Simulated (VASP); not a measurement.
# Ni (Fm-3m) in VASP: single point with LDA

Aim: the single point of Ni with LDA.

All numbers are computed with VASP 6.6.1; they aren't measurements. Logs are shortened: lines on timing, memory, paths and dates and some standing lists are left out, and cuts for length are marked.

### 1 The cell of the first run

The structure is cubic, space group Fm-3m (No. 225). Conventional cell: a = 3.524 Å, b = 3.524 Å, c = 3.524 Å, α = 90.00°, β = 90.00°, γ = 90.00°. Within 3.3 Å of Ni (site symmetry m-3m) lie 12 Ni at 2.49 Å.

### 2 Single point, LDA, collinear spin, ferromagnetic start

File INCAR:

```
SYSTEM = Ni
PREC     = Accurate       ! precision mode
ENCUT    = 600            ! plane-wave cutoff, eV
EDIFF    = 1E-6           ! SCF threshold, eV
ISMEAR   = 0              ! smearing method
SIGMA    = 0.05           ! smearing width, eV
LREAL    = .False.        ! projectors in reciprocal space
LASPH    = .True.         ! aspherical terms in the spheres
NELM     = 200            ! most SCF steps
ALGO     = Normal         ! electronic algorithm
ISIF     = 2              ! what is computed and relaxed
LWAVE    = .False.        ! write WAVECAR
LCHARG   = .False.        ! write CHGCAR
ISPIN    = 2              ! spin polarisation
MAGMOM   = 1.5            ! initial moments
LORBIT   = 11             ! projections on sites
LMAXMIX  = 4              ! l up to which the mixer works
NBANDS   = 15             ! bands
GGA_COMPAT= .False.
```

File KPOINTS:

```
regular mesh
0
Gamma
  11 11 11
  0 0 0
```

File POSCAR:

```
Ni
1.0
    0.0000000000      1.7619350000      1.7619350000
    1.7619350000      0.0000000000      1.7619350000
    1.7619350000      1.7619350000      0.0000000000
Ni
1
Direct
    0.0000000000      0.0000000000      0.0000000000
```

Potentials or basis: VASP PAW LDA potentials, release 64 (Ni).

Launch:

```bash
$ cat potpaw_LDA.64/Ni/POTCAR > POTCAR
$ mpirun -np 1 vasp_std > vasp.out
```

OUTCAR:

```text
SYSTEM = Ni
   PREC = Accurate
   ENCUT = 600
   EDIFF = 1E-6
   ISMEAR = 0
   LREAL = .False.
   LASPH = .True.
   NELM = 200
   ISIF = 2
   ISPIN = 2
   LORBIT = 11

 ion  position               nearest neighbor table
   1  0.000  0.000  0.000-

  LATTYP: Found a face centered cubic cell.
 ALAT       =     3.5238700000

  Lattice vectors:

 A1 = (   0.0000000000,   1.7619350000,   1.7619350000)
 A2 = (   1.7619350000,   0.0000000000,   1.7619350000)
 A3 = (   1.7619350000,   1.7619350000,   0.0000000000)

Analysis of symmetry for initial positions (statically):
=====================================================================
 Subroutine PRICEL returns:
 Original cell was already a primitive cell.

 Routine SETGRP: Setting up the symmetry group for a
 face centered cubic supercell.

 Subroutine GETGRP returns: Found 48 space group operations
 (whereof 48 operations were pure point group operations)
 out of a pool of 48 trial point group operations.

The static configuration has the point symmetry O_h .

Analysis of symmetry for dynamics (positions and initial velocities):
=====================================================================
 Subroutine PRICEL returns:
 Original cell was already a primitive cell.

 Routine SETGRP: Setting up the symmetry group for a
 face centered cubic supercell.

 Subroutine GETGRP returns: Found 48 space group operations
 (whereof 48 operations were pure point group operations)
 out of a pool of 48 trial point group operations.

The dynamic configuration has the point symmetry O_h .

Analysis of structural, dynamic, and magnetic symmetry:
=====================================================================
 Subroutine PRICEL returns:
 Original cell was already a primitive cell.

 Routine SETGRP: Setting up the symmetry group for a
 face centered cubic supercell.

 Subroutine GETGRP returns: Found 48 space group operations
 (whereof 48 operations were pure point group operations)
 out of a pool of 48 trial point group operations.

The overall configuration has the point symmetry O_h .

 Subroutine INISYM returns: Found 48 space group operations
 (whereof 48 operations are pure point group operations),
 and found     1 'primitive' translations

----------------------------------------------------------------------------------------

                                     Primitive cell

  volume of cell :      10.9396

  direct lattice vectors                    reciprocal lattice vectors
     0.000000000  1.761935000  1.761935000    -0.283778914  0.283778914  0.283778914
     1.761935000  0.000000000  1.761935000     0.283778914 -0.283778914  0.283778914
     1.761935000  1.761935000  0.000000000     0.283778914  0.283778914 -0.283778914

  length of vectors
     2.491752373  2.491752373  2.491752373     0.491519496  0.491519496  0.491519496

  position of ions in fractional coordinates (direct lattice)
     0.000000000  0.000000000  0.000000000

  ion indices of the primitive-cell ions
   primitive index   ion index
                 1           1

----------------------------------------------------------------------------------------

 KPOINTS: regular mesh

Automatic generation of k-mesh.
 Grid dimensions read from file:
 generate k-points for:   11   11   11

 Generating k-lattice:

  Cartesian coordinates                     Fractional coordinates (reciprocal lattice)
    -0.025798083  0.025798083  0.025798083     0.090909091  0.000000000  0.000000000
     0.025798083 -0.025798083  0.025798083     0.000000000  0.090909091  0.000000000
     0.025798083  0.025798083 -0.025798083     0.000000000  0.000000000  0.090909091

  Length of vectors
     0.044683591  0.044683591  0.044683591

  Shift w.r.t. Gamma in fractional coordinates (k-lattice)
     0.000000000  0.000000000  0.000000000

 Subroutine IBZKPT returns following result:
 ===========================================

 Found     56 irreducible k-points:

 Following reciprocal coordinates:
            Coordinates               Weight
  0.000000  0.000000  0.000000      1.000000
  0.090909  0.000000  0.000000      8.000000
  0.181818  0.000000  0.000000      8.000000
  0.272727  0.000000  0.000000      8.000000
  0.363636  0.000000  0.000000      8.000000
  0.454545  0.000000  0.000000      8.000000
[... 16 lines left out ...]
 -0.272727  0.181818  0.000000     24.000000
 -0.181818  0.181818  0.000000     12.000000
 [... further k-points ...]
   k-points           NKPTS =     56   k-points in BZ     NKDIM =     56   number of bands    NBANDS=     15
   number of dos      NEDOS =    301   number of ions     NIONS =      1
   total plane-waves  NPLWV =   8000
   dimension x,y,z NGX =    20 NGY =   20 NGZ =   20
   dimension x,y,z NGXF=    40 NGYF=   40 NGZF=   40
   ions per type =               1
   NGX,Y,Z   is equivalent  to a cutoff of  13.34, 13.34, 13.34 a.u.
   NGXF,Y,Z  is equivalent  to a cutoff of  26.69, 26.69, 26.69 a.u.
 SYSTEM =  Ni
   PREC   = accura    normal or accurate (medium, high low for compatibility)
   ISTART =      0    job   : 0-new  1-cont  2-samecut
   ICHARG =      2    charge: 1-file 2-atom 10-const
   ISPIN  =      2    spin polarized calculation?
   LNONCOLLINEAR =      F non collinear calculations
   LSORBIT =      F    spin-orbit coupling
   LASPH  =      T    aspherical Exc in radial PAW
   ENCUT  =  600.0 eV  44.10 Ry    6.64 a.u.   4.98  4.98  4.98*2*pi/ulx,y,z
   NELM   =    200;   NELMIN=  2; NELMDL= -5     # of ELM steps
   EDIFF  = 0.1E-05   stopping-criterion for ELM
   LREAL  =      F    real-space projection
   EDIFFG = 0.1E-04   stopping-criterion for IOM
   NSW    =      0    number of steps for IOM
   IBRION =     -1    ionic relax: 0-MD 1-quasi-New 2-CG
   NFREE  =      0    steps in history (QN), initial steepest desc. (CG)
   ISIF   =      2    stress and relaxation
   ISYM   =      2    0-nonsym 1-usesym 2-fastsym
   POTIM  = 0.5000    time-step for ionic-motion
   TEBEG  =    0.0;   TEEND  =   0.0 temperature during run
   PSTRESS=    0.0 pullay stress
   NELECT =      10.0000    total number of electrons
   NUPDOWN=      -1.0000    fix difference up-down
   EMIN   =  10.00;   EMAX   =-10.00  energy-range for DOS
   EFERMI =   0.00;   METHOD = LEGACY
   ISMEAR =     0;   SIGMA  =   0.05  broadening in eV -4-tet -1-fermi 0-gaus
   EFERMI_NEDOS =   21; number of points for ismear=-14 and -15
   IALGO  =     38    algorithm
   IMIX   =      4    mixing-type and parameters
     AMIX     =   0.40;   BMIX     =  1.00
     AMIX_MAG =   1.60;   BMIX_MAG =  1.00
  volume/ion in A,a.u.               =      10.94        73.82
  Fermi-wavevector in a.u.,A,eV,Ry     =   1.588821  3.002436 34.345893  2.524352
  Thomas-Fermi vector in A             =   2.687765
   LORBIT       =     11    0 simple, 1 ext, 2 COOP (PROOUT), +10 PAW based schemes
   GGA     = CA    functional components
   LHFCALC =     F    Hartree Fock is set to
   AEXX    =    0.0000 exact exchange contribution
   IVDW    =     0    specifies the selected vdW correction
   LEPSILON=     F    determine dielectric tensor
   LRPA    =     F    only Hartree local field effects (RPA)
 spin polarized calculation
 Gauss-broadening in eV      SIGMA  =   0.05
  energy-cutoff  :      600.00
  volume of cell :       10.94
 maximum number of plane-waves:       375
   NGX =  9   NGY =  9   NGZ =  9

 number of electron      10.0000010 magnetization       0.5665592

 Free energy of the ion-electron system (eV)
  ---------------------------------------------------
  ext. energy  EPLUGINS =         0.00000000
  ---------------------------------------------------
  free energy    TOTEN  =        -6.52719189 eV

  energy without entropy =       -6.52496483  energy(sigma->0) =       -6.52607836

 E-fermi :   8.9532     XC(G=0): -13.5798

 val. band max:        8.9438265889   @ k =  -0.4545   0.4545   0.0000
 cond. band min:       8.9537405196   @ k =  -0.3636   0.3636   0.0000
 fundamental gap:      0.0099139307
 Fermi energy:         8.9532342107

 spin component 1

 k-point     1 :       0.0000    0.0000    0.0000
  band No.  band energies     occupation
      1       0.0064      1.00000
      2       6.6274      1.00000
      3       6.6274      1.00000
      4       6.6274      1.00000
      5       7.7727      1.00000
      6       7.7727      1.00000
      7      32.6895      0.00000
      8      36.3972      0.00000
      9      36.3972      0.00000
     10      36.3972      0.00000
     11      39.3440      0.00000
     12      39.3440      0.00000
     13      39.3440      0.00000
     14      42.5455      0.00000
     15      48.4589      0.00000
[... 397 lines left out ...]
 k-point    24 :      -0.1818    0.1818    0.0000
  band No.  band energies     occupation
      1       3.0630      1.00000
      2       6.0352      1.00000
      3       6.7309      1.00000
      4       7.2537      1.00000
      5       7.3486      1.00000
      6       8.5395      1.00000
      7      24.2378      0.00000
      8      25.0419      0.00000
      9      34.9269      0.00000
     10      35.8234      0.00000
     11      37.9968      0.00000
     12      40.9071      0.00000
     13      41.4351      0.00000
     14      47.0254      0.00000
     15      50.3017      0.00000

 [... further k-points ...]

 spin component 2

 k-point     1 :       0.0000    0.0000    0.0000
  band No.  band energies     occupation
      1       0.0381      1.00000
      2       7.2120      1.00000
      3       7.2120      1.00000
      4       7.2120      1.00000
      5       8.3047      1.00000
      6       8.3047      1.00000
      7      32.6637      0.00000
      8      36.4370      0.00000
      9      36.4370      0.00000
     10      36.4370      0.00000
     11      39.4922      0.00000
     12      39.4922      0.00000
     13      39.4922      0.00000
     14      42.5129      0.00000
     15      48.6141      0.00000
[... 397 lines left out ...]
 k-point    24 :      -0.1818    0.1818    0.0000
  band No.  band energies     occupation
      1       3.1275      1.00000
      2       6.5627      1.00000
      3       7.2528      1.00000
      4       7.8575      1.00000
      5       7.8641      1.00000
      6       9.1085      0.00001
      7      24.4134      0.00000
      8      25.1543      0.00000
      9      34.9617      0.00000
     10      35.9356      0.00000
     11      38.0062      0.00000
     12      41.0206      0.00000
     13      41.5454      0.00000
     14      47.2159      0.00000
     15      50.3400      0.00000

 [... further k-points ...]

------------------------ aborting loop because EDIFF is reached ----------------------------------------

  FORCE on cell =-STRESS in cart. coord.  units (eV):
  Direction    XX          YY          ZZ          XY          YZ          ZX
  --------------------------------------------------------------------------------------
  -------------------------------------------------------------------------------------
  Total       -1.2450211     -1.2450211     -1.2450211      0.0000000      0.0000000     -0.0000000
  in kB     -182.3423949   -182.3423949   -182.3423949      0.0000000      0.0000000     -0.0000000
  external PRESSURE =    -182.3423949 kB  Pullay stress =       0.0000000 kB

 VOLUME and BASIS-vectors are now :
 -----------------------------------------------------------------------------
  energy-cutoff  :      600.00
  volume of cell :       10.94
      direct lattice vectors                 reciprocal lattice vectors
     0.000000000  1.761935000  1.761935000    -0.283778914  0.283778914  0.283778914
     1.761935000  0.000000000  1.761935000     0.283778914 -0.283778914  0.283778914
     1.761935000  1.761935000  0.000000000     0.283778914  0.283778914 -0.283778914

 POSITION                                       TOTAL-FORCE (eV/Angst)
 -----------------------------------------------------------------------------------
      0.00000      0.00000      0.00000         0.000000      0.000000      0.000000
 -----------------------------------------------------------------------------------
    total drift:                                0.000000      0.000000      0.000000

  FREE ENERGIE OF THE ION-ELECTRON SYSTEM (eV)
  ---------------------------------------------------
  free  energy   TOTEN  =        -6.5271918872 eV

  energy  without entropy=       -6.5249648263  energy(sigma->0) =       -6.52607836

 total charge

# of ion       s       p       d       tot
------------------------------------------
    1        0.496   0.491   8.324   9.311

 magnetization (x)

# of ion       s       p       d       tot
------------------------------------------
    1       -0.006  -0.020   0.599   0.573
```

Wall time 23 s (1 thread of Intel Xeon (Emerald Rapids), shared host); peak memory 0.13 GiB.

What came out:

```
Free energy                                           : -6.5272 eV
Pressure                                              : -18.2 GPa
Net moment                                            : 0.57 μB per cell
Site moments                                          : Ni +0.57 μB
Valence electrons inside the program's atomic spheres : Ni 9.31
```

Levels at points of the mesh, in eV from the Fermi level:
Spin up:
```csv
k point,band 3,band 4,band 5,band 6,band 7,band 8
"(0.00, 0.00, 0.00)",-2.33,-2.33,-1.18,-1.18,23.74,27.44
```
Spin down:
```tsv
k point	band 2	band 3	band 4	band 5	band 6	band 7	band 8	band 9
(0.00, 0.00, 0.00)	-1.74	-1.74	-1.74	-0.65	-0.65	23.71	27.48	27.48
```

Caveat: the cell stands under tension.
